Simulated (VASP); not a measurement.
# InGaSe (P3m1) in VASP: notebook, part 2 of 2

VASP 6.6.1.

## (3) Relaxation of shape and atoms at fixed volume, PBE (24.68 Å³/atom)

This run uses another cell than the first one, of 24.68 Å³/atom.

The input, INCAR:

```
SYSTEM = InGaSe
PREC     = Accurate       ! precision mode
ENCUT    = 500            ! plane-wave cutoff, eV
EDIFF    = 1E-7           ! SCF threshold, eV
ISMEAR   = 0              ! smearing method
SIGMA    = 0.1            ! smearing width, eV
LREAL    = .FALSE.        ! projectors in reciprocal space
LASPH    = .TRUE.         ! aspherical terms in the spheres
NELM     = 120            ! most SCF steps
ALGO     = Normal         ! electronic algorithm
ISIF     = 4              ! what is computed and relaxed
LWAVE    = .FALSE.        ! write WAVECAR
LCHARG   = .FALSE.        ! write CHGCAR
GGA      = PE             ! functional
IBRION   = 2              ! ionic algorithm
NSW      = 50             ! ionic steps
EDIFFG   = -0.01          ! ionic threshold
GGA_COMPAT= .FALSE.      
NELMIN   = 4
```

The input, KPOINTS:

```
regular mesh
0
G
  12 12 8
  0 0 0
```

The input, POSCAR:

```
InGaSe
1.0
    4.0165622670      0.0000000000      0.0000000000
   -2.0082811335      3.4784449591      0.0000000000
    0.0000000000      0.0000000000      5.2995303494
In Ga Se
1 1 1
Direct
    0.3333333333      0.6666666667      0.3399609135
    0.0000000000      0.0000000000      0.9672635137
    0.6666666667      0.3333333333      0.6927755728
```

Potentials or basis: VASP PAW PBE potentials, release 64 (In_d, Ga_d, Se).

Launch:

```
> cat potpaw_PBE.64/In_d/POTCAR potpaw_PBE.64/Ga_d/POTCAR potpaw_PBE.64/Se/POTCAR > POTCAR
> mpirun -np 1 vasp_std > vasp.out
```

OUTCAR:

```text
SYSTEM = InGaSe
   PREC = Accurate
   ENCUT = 500
   EDIFF = 1E-7
   ISMEAR = 0
   LREAL = .FALSE.
   LASPH = .TRUE.
   NELM = 120
   ISIF = 4
   GGA = PE
   IBRION = 2
   NSW = 50
   EDIFFG = -0.01
   NELMIN = 4

 ion  position               nearest neighbor table
   1  0.333  0.667  0.340-   3 2.98   3 2.98   3 2.98   2 3.05   2 3.05   2 3.05
   2  0.000  0.000  0.967-   3 2.74   3 2.74   3 2.74   1 3.05   1 3.05   1 3.05
   3  0.667  0.333  0.693-   2 2.74   2 2.74   2 2.74   1 2.98   1 2.98   1 2.98

  LATTYP: Found a hexagonal cell.
 ALAT       =     4.0165622670
 C/A-ratio  =     1.3194194431

  Lattice vectors:

 A1 = (   4.0165622670,   0.0000000000,   0.0000000000)
 A2 = (  -2.0082811335,   3.4784449591,   0.0000000000)
 A3 = (   0.0000000000,   0.0000000000,   5.2995303494)

Analysis of symmetry for initial positions (statically):
=====================================================================
 Subroutine PRICEL returns:
 Original cell was already a primitive cell.

 Routine SETGRP: Setting up the symmetry group for a
 hexagonal supercell.

 Subroutine GETGRP returns: Found  6 space group operations
 (whereof  6 operations were pure point group operations)
 out of a pool of 24 trial point group operations.

The static configuration has the point symmetry C_3v.

Analysis of symmetry for dynamics (positions and initial velocities):
=====================================================================
 Subroutine PRICEL returns:
 Original cell was already a primitive cell.

 Routine SETGRP: Setting up the symmetry group for a
 hexagonal supercell.

 Subroutine GETGRP returns: Found  6 space group operations
 (whereof  6 operations were pure point group operations)
 out of a pool of 24 trial point group operations.

The dynamic configuration has the point symmetry C_3v.

 Subroutine INISYM returns: Found  6 space group operations
 (whereof  6 operations are pure point group operations),
[... 125 lines left out ...]
   AEXX    =    0.0000 exact exchange contribution
   IVDW    =     0    specifies the selected vdW correction
   LEPSILON=     F    determine dielectric tensor
   LRPA    =     F    only Hartree local field effects (RPA)
 conjugate gradient relaxation of ions
 non-spin polarized calculation
 Gauss-broadening in eV      SIGMA  =   0.10
  energy-cutoff  :      500.00
  volume of cell :       74.04
 maximum number of plane-waves:      1928
 NGX is ok and might be reduce to    30
   NGX = 15   NGY = 15   NGZ = 19

--------------------------------------- Ionic step        1  -------------------------------------------

 number of electron      31.9999993 magnetization

 Free energy of the ion-electron system (eV)
  ---------------------------------------------------
  ext. energy  EPLUGINS =         0.00000000
  ---------------------------------------------------
  free energy    TOTEN  =        -9.79301405 eV

  energy without entropy =       -9.78881545  energy(sigma->0) =       -9.79091475

------------------------ aborting loop because EDIFF is reached ----------------------------------------

  FORCE on cell =-STRESS in cart. coord.  units (eV):
  Direction    XX          YY          ZZ          XY          YZ          ZX
  --------------------------------------------------------------------------------------
  -------------------------------------------------------------------------------------
  Total        0.4390335      0.4390335      0.6304532      0.0000000      0.0000000      0.0000000
  in kB        9.5001664      9.5001664     13.6422636      0.0000000      0.0000000      0.0000000
  external PRESSURE =      10.8808655 kB  Pullay stress =       0.0000000 kB
[... 209 lines left out ...]
--------------------------------------- Ionic step        7  -------------------------------------------

 number of electron      31.9999990 magnetization

 Free energy of the ion-electron system (eV)
  ---------------------------------------------------
  ext. energy  EPLUGINS =         0.00000000
  ---------------------------------------------------
  free energy    TOTEN  =        -9.79549181 eV

  energy without entropy =       -9.79209794  energy(sigma->0) =       -9.79379487

 E-fermi :   5.3801     XC(G=0):  -9.8182

 val. band max:        5.3649601147   @ k =   0.3333   0.3333   0.1250
 cond. band min:       5.4155826196   @ k =  -0.1667   0.4167   0.2500
 fundamental gap:      0.0506225049
 Fermi energy:         5.3800550459

 k-point     1 :       0.0000    0.0000    0.0000
  band No.  band energies     occupation
      1      -9.7407      2.00000
      2      -9.7407      2.00000
      3      -9.6946      2.00000
      4      -9.6877      2.00000
      5      -9.6877      2.00000
      6      -9.3202      2.00000
[... 541 lines left out ...]
     19       8.1366      0.00000
     20      10.4688      0.00000

 [... further k-points ...]

------------------------ aborting loop because EDIFF is reached ----------------------------------------

  FORCE on cell =-STRESS in cart. coord.  units (eV):
  Direction    XX          YY          ZZ          XY          YZ          ZX
  --------------------------------------------------------------------------------------
  -------------------------------------------------------------------------------------
  Total        0.3669279      0.3669279      0.3632923      0.0000000      0.0000000      0.0000000
  in kB        7.9398875      7.9398875      7.8612163      0.0000000      0.0000000      0.0000000
  external PRESSURE =       7.9136638 kB  Pullay stress =       0.0000000 kB
[... 18 lines left out ...]
  FREE ENERGIE OF THE ION-ELECTRON SYSTEM (eV)
  ---------------------------------------------------
  free  energy   TOTEN  =        -9.7954918063 eV

  energy  without entropy=       -9.7920979408  energy(sigma->0) =       -9.79379487

 reached required accuracy - stopping structural energy minimisation
```

CONTCAR:

```text
InGaSe
   1.00000000000000
     4.0004231857760031    0.0000000000000000    0.0000000000000000
    -2.0002115928880015    3.4644681047658348    0.0000000000000000
     0.0000000000000000    0.0000000000000000    5.3423768556682170
  In              Ga              Se
     1     1     1
Direct
     0.3333333332999970    0.6666666667000030    0.3369788988336569
     0.0000000000000000    0.0000000000000000    0.9701322406588053
     0.6666666667000030    0.3333333332999970    0.6928888605075380

  0.00000000E+00  0.00000000E+00  0.00000000E+00
  0.00000000E+00  0.00000000E+00  0.00000000E+00
  0.00000000E+00  0.00000000E+00  0.00000000E+00
```

Wall time 13 min (1 thread of Oxide Virtual Turin-like, shared host); peak memory 0.32 GiB.

Results:

```
Free energy                  : -9.7955 eV
Energy gained by relaxing    : 0.8 meV/atom
Ionic steps                  : 7
Pressure after relaxing      : 0.8 GPa
Largest force after relaxing : 0.006 eV/Å
Band gap on the k mesh       : zero (bands 16 and 17 overlap by 1.87 eV)
```

Forces on the atoms (eV/Å):
```
In   0.000  0.000  0.001
Ga   0.000  0.000 -0.006
Se   0.000  0.000  0.004
```

The path:
| step | energy change (eV) | largest force (eV/Å) | pressure (GPa) | volume (Å³) |
| --- | --- | --- | --- | --- |
| 1 | 0.0000 | 0.1168 | 1.09 | 74.04 |
| 2 | -0.0013 | 0.0765 | 0.99 | 74.04 |
| 3 | -0.0024 | 0.0179 | 0.78 | 74.04 |
| 4 | -0.0024 | 0.0120 | 0.80 | 74.04 |
| 5 | -0.0024 | 0.0125 | 0.79 | 74.04 |
| 6 | -0.0024 | 0.0105 | 0.80 | 74.04 |
| 7 | -0.0025 | 0.0056 | 0.79 | 74.04 |

Final structure:
```yaml
crystal:
  lattice:
    - [4.00042, 0.00000, 0.00000]
    - [-2.00021, 3.46447, 0.00000]
    - [0.00000, 0.00000, 5.34238]
  atoms:
    - { symbol: In, position: [0.33333, 0.66667, 0.33698] }
    - { symbol: Ga, position: [0.00000, 0.00000, 0.97013] }
    - { symbol: Se, position: [0.66667, 0.33333, 0.69289] }
```

Levels at points of the mesh, in eV from the Fermi level:
| k point | band 12 | band 13 | band 14 | band 15 | band 16 | band 17 | band 18 | band 19 | band 20 |
| --- | --- | --- | --- | --- | --- | --- | --- | --- | --- |
| (0.00, 0.00, 0.00) | -6.88 | -5.73 | -1.97 | -1.97 | 0.87 | 2.45 | 2.56 | 2.56 | 6.28 |
| (0.50, 0.00, 0.00) | -7.34 | -3.86 | -3.58 | -3.12 | -2.35 | -0.85 | 3.03 | 3.31 | 4.26 |
| (0.00, 0.00, 0.50) | -8.49 | -2.16 | -1.95 | -1.95 | -1.53 | 3.52 | 3.52 | 3.93 | 4.43 |
| (0.50, 0.00, 0.50) | -6.70 | -5.37 | -5.02 | -2.81 | -0.41 | 0.28 | 1.30 | 3.67 | 5.01 |

Caveat: spin-orbit coupling is left out, which moves the levels of the heavy elements.

The gap in the log of VASP goes by the Fermi energy; the results here count the filled bands.